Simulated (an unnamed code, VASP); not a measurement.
# Zr3H in VASP and in the unnamed code

```
Zr H
1.0
     0.00139    3.22517    0.00510
     0.00459   -0.00718    4.59816
     9.75118   -0.00780   -0.00141
Zr H
6 2
Direct
  0.99971 0.59753 0.98144
  0.50062 0.09456 0.47294
  0.00065 0.59602 0.31244
  0.99972 0.56990 0.64397
  0.50027 0.10239 0.14809
  0.49946 0.09479 0.81477
  0.49976 0.84078 0.64467
  0.99981 0.10403 0.98167
```

Change from the starting cell: Cu3Au (L1_2) type (Pm-3m, No. 221); cell x2, atoms moved at random (sigma 0.1 Å) and cell strained at random (1.5 %), then relaxed without symmetry.

Alike in both runs: functional PBE; k mesh 6 × 6 × 4; occupations gaussian, width 0.1 eV; no spin polarisation.

The unnamed code relaxed the structure, and its values are those at the end. VASP's run is a single point on that final structure, the one shown.

|  | VASP | unnamed code |
| --- | --- | --- |
| version | VASP 6.6.1 | unnamed code |
| potentials or method | VASP PAW PBE potentials, release 64 (Zr_sv, H) | scalar-relativistic, plane waves, PAW |
| plane-wave cutoff (eV) | 520 | 420 |
| valence electrons in the cell | 74 | 74 |

|  | VASP | unnamed code | unnamed code less VASP |
| --- | --- | --- | --- |
| gap on the k mesh at the Fermi level (eV) | none | none | - |
| pressure (GPa) | 0.0 | 0.0 | -0.01 |

A gap of «none» marks a metal or a gap that the smearing closes. The functional is the same, so the differences come from potentials, cutoffs and numerics.

Run times:

- unnamed code: 15 min of wall time on 1 thread of an Intel Xeon 6975P-C (Granite Rapids), started by `dft run input.yaml --threads 1 --pin off --max-ram 2560MiB --backend cpu --events-out ev --progress --plain --runs-dir out`.

Each time is that of a single run on a host shared with other jobs, which can slow it. The unnamed code's time covers its whole relaxation, of 39 steps. The unnamed code was a development build.
